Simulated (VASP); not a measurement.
# WSe2 in VASP: single point with PBEsol+D4

Aim: the single point of WSe2 with PBEsol+D4.

Everything below comes from runs of VASP 6.6.1. Logs are shortened: lines on timing, memory, paths and dates and some standing lists are left out, and cuts for length are marked.

### 1 The cell of the first run

The cell holds a slab with vacuum, 3 atoms: a = 3.250 Å, b = 3.250 Å, c = 33.102 Å, α = 90.00°, β = 90.00°, γ = 120.00°.

### 2 Single point, PBEsol+D4

INCAR reads:

```
PREC     = Accurate       # precision mode
ENCUT    = 400            # plane-wave cutoff, eV
EDIFF    = 1E-6           # SCF threshold, eV
ISMEAR   = 0              # smearing method
SIGMA    = 0.04           # smearing width, eV
LREAL    = F              # projectors in reciprocal space
LASPH    = T              # aspherical terms in the spheres
NELM     = 120            # most SCF steps
ALGO     = Normal         # electronic algorithm
ISIF     = 2              # what is computed and relaxed
LWAVE    = F              # write WAVECAR
LCHARG   = T              # write CHGCAR
LDIPOL   = T            
IDIPOL   = 3            
DIPOL    = 0.5 0.5 0.732
GGA      = PS             # functional
IVDW     = 13             # dispersion correction
LELF     = T              # ELF
LVHAR    = T            
LVACPOTAV= T            
NBANDS   = 20             # bands
GGA_COMPAT= F            
NELMDL   = -8
```

KPOINTS reads:

```
regular mesh
0
Gamma
  12 12 1
```

POSCAR reads:

```
WSe2
1.0
    3.2499140245      0.0000000000      0.0000000000
   -1.6249570122      2.8145081053      0.0000000000
    0.0000000000      0.0000000000     33.1018177637
Se W
2 1
Direct
    0.6666666667      0.3333333333      0.6808716124
    0.6666666667      0.3333333333      0.7826665800
    0.0000000000      1.0000000000      0.7319489623
```

Potentials or basis: VASP PAW PBE potentials, release 64 (Se, W_sv).

Launch:

```console
$ cat potpaw_PBE.64/Se/POTCAR potpaw_PBE.64/W_sv/POTCAR > POTCAR
$ mpirun -np 1 vasp_std > vasp.out
```

OUTCAR:

```text
PREC = Accurate
   ENCUT = 400
   EDIFF = 1E-6
   ISMEAR = 0
   LREAL = F
   LASPH = T
   NELM = 120
   ISIF = 2
   GGA = PS
   IVDW = 13
   NELMDL = -8

 ion  position               nearest neighbor table
   1  0.667  0.333  0.681-   3 2.53   3 2.53   3 2.53
   2  0.667  0.333  0.783-   3 2.52   3 2.52   3 2.52
   3  0.000  0.000  0.732-   2 2.52   2 2.52   2 2.52   1 2.53   1 2.53   1 2.53

  LATTYP: Found a hexagonal cell.
 ALAT       =     3.2499140245
 C/A-ratio  =    10.1854441423

  Lattice vectors:

 A1 = (   3.2499140245,   0.0000000000,   0.0000000000)
 A2 = (  -1.6249570122,   2.8145081053,   0.0000000000)
 A3 = (   0.0000000000,   0.0000000000,  33.1018177637)

Analysis of symmetry for initial positions (statically):
=====================================================================
 Subroutine PRICEL returns:
 Original cell was already a primitive cell.

 Routine SETGRP: Setting up the symmetry group for a
 hexagonal supercell.

 Subroutine GETGRP returns: Found  6 space group operations
 (whereof  6 operations were pure point group operations)
 out of a pool of 24 trial point group operations.

The static configuration has the point symmetry C_3v.

Analysis of symmetry for dynamics (positions and initial velocities):
=====================================================================
 Subroutine PRICEL returns:
 Original cell was already a primitive cell.

 Routine SETGRP: Setting up the symmetry group for a
 hexagonal supercell.

 Subroutine GETGRP returns: Found  6 space group operations
 (whereof  6 operations were pure point group operations)
 out of a pool of 24 trial point group operations.

The dynamic configuration has the point symmetry C_3v.

 Subroutine INISYM returns: Found  6 space group operations
 (whereof  6 operations are pure point group operations),
 and found     1 'primitive' translations

----------------------------------------------------------------------------------------

                                     Primitive cell

  volume of cell :     302.7793

  direct lattice vectors                    reciprocal lattice vectors
     3.249914025  0.000000000  0.000000000     0.307700448  0.177650936  0.000000000
    -1.624957012  2.814508105  0.000000000     0.000000000  0.355301873  0.000000000
     0.000000000  0.000000000 33.101817764     0.000000000  0.000000000  0.030209821

  length of vectors
     3.249914025  3.249914024 33.101817764     0.355301873  0.355301873  0.030209821

  position of ions in fractional coordinates (direct lattice)
     0.666666667  0.333333333  0.680871612
     0.666666667  0.333333333  0.782666580
     0.000000000  0.000000000  0.731948962

  ion indices of the primitive-cell ions
   primitive index   ion index
                 1           1
                 2           2
                 3           3

----------------------------------------------------------------------------------------

 KPOINTS: regular mesh

Automatic generation of k-mesh.
 Grid dimensions read from file:
 generate k-points for:   12   12    1

 Generating k-lattice:

  Cartesian coordinates                     Fractional coordinates (reciprocal lattice)
     0.025641704  0.014804245  0.000000000     0.083333333 -0.000000000  0.000000000
     0.000000000  0.029608489  0.000000000     0.000000000  0.083333333  0.000000000
     0.000000000  0.000000000  0.030209821     0.000000000  0.000000000  1.000000000

  Length of vectors
     0.029608489  0.029608489  0.030209821

  Shift w.r.t. Gamma in fractional coordinates (k-lattice)
     0.000000000  0.000000000  0.000000000

 Subroutine IBZKPT returns following result:
 ===========================================

 Found     19 irreducible k-points:

 Following reciprocal coordinates:
            Coordinates               Weight
  0.000000  0.000000  0.000000      1.000000
  0.083333 -0.000000  0.000000      6.000000
  0.166667  0.000000  0.000000      6.000000
  0.250000  0.000000  0.000000      6.000000
  0.333333  0.000000  0.000000      6.000000
  0.416667  0.000000  0.000000      6.000000
[... 11 lines left out ...]
  0.333333  0.250000  0.000000     12.000000
  0.333333  0.333333  0.000000      2.000000
   k-points           NKPTS =     19   k-points in BZ     NKDIM =     19   number of bands    NBANDS=     20
   number of dos      NEDOS =    301   number of ions     NIONS =      3
   total plane-waves  NPLWV = 124416
   dimension x,y,z NGX =    24 NGY =   24 NGZ =  216
   dimension x,y,z NGXF=    48 NGYF=   48 NGZF=  432
   ions per type =               2   1
   NGX,Y,Z   is equivalent  to a cutoff of  12.28, 12.28, 10.85 a.u.
   NGXF,Y,Z  is equivalent  to a cutoff of  24.55, 24.55, 21.70 a.u.
 SYSTEM =  unknown system
   PREC   = accura    normal or accurate (medium, high low for compatibility)
   ISTART =      0    job   : 0-new  1-cont  2-samecut
   ICHARG =      2    charge: 1-file 2-atom 10-const
   ISPIN  =      1    spin polarized calculation?
   LNONCOLLINEAR =      F non collinear calculations
   LSORBIT =      F    spin-orbit coupling
   LASPH  =      T    aspherical Exc in radial PAW
   ENCUT  =  400.0 eV  29.40 Ry    5.42 a.u.   5.30  5.30 53.98*2*pi/ulx,y,z
   NELM   =    120;   NELMIN=  2; NELMDL= -8     # of ELM steps
   EDIFF  = 0.1E-05   stopping-criterion for ELM
   LREAL  =      F    real-space projection
   EDIFFG = 0.1E-04   stopping-criterion for IOM
   NSW    =      0    number of steps for IOM
   IBRION =     -1    ionic relax: 0-MD 1-quasi-New 2-CG
   NFREE  =      0    steps in history (QN), initial steepest desc. (CG)
   ISIF   =      2    stress and relaxation
   ISYM   =      2    0-nonsym 1-usesym 2-fastsym
   POTIM  = 0.5000    time-step for ionic-motion
   TEBEG  =    0.0;   TEEND  =   0.0 temperature during run
   PSTRESS=    0.0 pullay stress
   NELECT =      26.0000    total number of electrons
   NUPDOWN=      -1.0000    fix difference up-down
   EMIN   =  10.00;   EMAX   =-10.00  energy-range for DOS
   EFERMI =   0.00;   METHOD = LEGACY
   ISMEAR =     0;   SIGMA  =   0.04  broadening in eV -4-tet -1-fermi 0-gaus
   EFERMI_NEDOS =   21; number of points for ismear=-14 and -15
   IALGO  =     38    algorithm
   IMIX   =      4    mixing-type and parameters
     AMIX     =   0.40;   BMIX     =  1.00
     AMIX_MAG =   1.60;   BMIX_MAG =  1.00
  volume/ion in A,a.u.               =     100.93       681.09
  Fermi-wavevector in a.u.,A,eV,Ry     =   0.722255  1.364864  7.097510  0.521652
  Thomas-Fermi vector in A             =   1.812171
   LORBIT       =      0    0 simple, 1 ext, 2 COOP (PROOUT), +10 PAW based schemes
   GGA     = PS    functional components
   LHFCALC =     F    Hartree Fock is set to
   AEXX    =    0.0000 exact exchange contribution
   IVDW    =    13    specifies the selected vdW correction
   LEPSILON=     F    determine dielectric tensor
   LRPA    =     F    only Hartree local field effects (RPA)
 non-spin polarized calculation
 Gauss-broadening in eV      SIGMA  =   0.04
  energy-cutoff  :      400.00
  volume of cell :      302.78
 maximum number of plane-waves:      5539
 NGX is ok and might be reduce to    24
   NGX = 11   NGY = 11   NGZ =107

 dipolmoment           0.000000      0.000000     -0.000000 electrons x Angstroem

 number of electron      26.0000001 magnetization

 dipolmoment           0.000000      0.000000      0.000540 electrons x Angstroem

 Free energy of the ion-electron system (eV)
  ---------------------------------------------------
  ext. energy  EPLUGINS =         0.00000000
  ---------------------------------------------------
  free energy    TOTEN  =       -23.22948235 eV

  energy without entropy =      -23.22948235  energy(sigma->0) =      -23.22948235

 E-fermi :  -2.7290     XC(G=0):  -2.4847

 val. band max:       -2.9126019177   @ k =   0.3333   0.3333   0.0000
 cond. band min:      -1.2750925201   @ k =   0.1667   0.1667   0.0000
 fundamental gap:      1.6375093976
 Fermi energy:        -2.7289859416

 k-point     1 :       0.0000    0.0000    0.0000
  band No.  band energies     occupation
      1     -76.8430      2.00000
      2     -41.1214      2.00000
      3     -40.9477      2.00000
      4     -40.9477      2.00000
      5     -17.8634      2.00000
      6     -16.5850      2.00000
[... 12 lines left out ...]
     19       1.8813      0.00000
     20       2.2018      0.00000

 k-point     2 :       0.0833   -0.0000    0.0000
  band No.  band energies     occupation
      1     -76.8422      2.00000
      2     -41.1179      2.00000
      3     -40.9659      2.00000
      4     -40.9520      2.00000
      5     -17.7526      2.00000
      6     -16.5282      2.00000
[... 12 lines left out ...]
     19       2.0234      0.00000
     20       2.3546      0.00000

 k-point     3 :       0.1667    0.0000    0.0000
  band No.  band energies     occupation
      1     -76.8399      2.00000
      2     -41.1084      2.00000
      3     -41.0153      2.00000
      4     -40.9636      2.00000
      5     -17.4343      2.00000
      6     -16.3651      2.00000
[... 12 lines left out ...]
     19       2.4259      0.00000
     20       2.7588      0.00000

 k-point     4 :       0.2500    0.0000    0.0000
  band No.  band energies     occupation
      1     -76.8368      2.00000
      2     -41.0954      2.00000
      3     -41.0821      2.00000
      4     -40.9793      2.00000
      5     -16.9531      2.00000
      6     -16.1211      2.00000
[... 314 lines left out ...]
 k-point    18 :       0.3333    0.2500    0.0000
  band No.  band energies     occupation
      1     -76.8295      2.00000
      2     -41.1675      2.00000
      3     -41.0877      2.00000
      4     -41.0646      2.00000
      5     -15.4831      2.00000
      6     -15.3825      2.00000
[... 12 lines left out ...]
     19       4.2777      0.00000
     20       5.5539      0.00000

 k-point    19 :       0.3333    0.3333    0.0000
  band No.  band energies     occupation
      1     -76.8290      2.00000
      2     -41.1464      2.00000
      3     -41.1199      2.00000
      4     -41.0628      2.00000
      5     -15.3862      2.00000
      6     -15.3278      2.00000
[... 12 lines left out ...]
     19       3.6773      0.00000
     20       5.7890      0.00000

------------------------ aborting loop because EDIFF is reached ----------------------------------------

 vacuum level on the upper side and lower side of the slab       (xc-potential included)        -0.137        -0.141

  DFT-D4 for vdW energy calculation

  Edisp (eV):   -0.58221

  FORCE on cell =-STRESS in cart. coord.  units (eV):
  Direction    XX          YY          ZZ          XY          YZ          ZX
  --------------------------------------------------------------------------------------
  -------------------------------------------------------------------------------------
  Total      -0.02410    -0.02410    -0.22319    -0.00000     0.00000     0.00000
  in kB      -0.12754    -0.12754    -1.18104    -0.00000     0.00000     0.00000
  external pressure =       -0.48 kB  Pullay stress =        0.00 kB

 VOLUME and BASIS-vectors are now :
 -----------------------------------------------------------------------------
  energy-cutoff  :      400.00
  volume of cell :      302.78
      direct lattice vectors                 reciprocal lattice vectors
     3.249914025  0.000000000  0.000000000     0.307700448  0.177650936  0.000000000
    -1.624957012  2.814508105  0.000000000     0.000000000  0.355301873  0.000000000
     0.000000000  0.000000000 33.101817764     0.000000000  0.000000000  0.030209821

 POSITION                                       TOTAL-FORCE (eV/Angst)
 -----------------------------------------------------------------------------------
      1.62496      0.93817     22.53809        -0.000000     -0.000000      0.150258
      1.62496      0.93817     25.90769         0.000000      0.000000      0.028728
      0.00000      0.00000     24.22884         0.000000      0.000000     -0.178986
 -----------------------------------------------------------------------------------
    total drift:                               -0.000000      0.000000     -0.000083

  FREE ENERGIE OF THE ION-ELECTRON SYSTEM (eV)
  ---------------------------------------------------
  free  energy   TOTEN  =       -23.8116928470 eV

  energy  without entropy=      -23.8116928470  energy(sigma->0) =      -23.81169285

 vacuum level on the upper side and lower side of the slab         2.203         2.192
```

It took 5.7 min on 1 thread of Intel Xeon 8481C, shared host; peak memory 0.36 GiB.

What came out:

```yaml
Free_energy: -23.8117 eV
Largest_force: 0.179 eV/Å
Band_gap_on_the_k_mesh: 1.64 eV (least direct gap 1.79 eV)
Dispersion_energy_per_atom: -0.194 eV
Ionisation_potential_of_the_upper_face: 5.12 eV
```

Forces in eV/Å, atoms in the order of the input:
```
Se   0.000  0.000  0.150
Se   0.000  0.000  0.029
W    0.000  0.000 -0.179
```

Caveat: the PAW data sets were made with another functional, which shifts forces and pressure a little; spin-orbit coupling is left out, which moves the levels of the heavy elements.
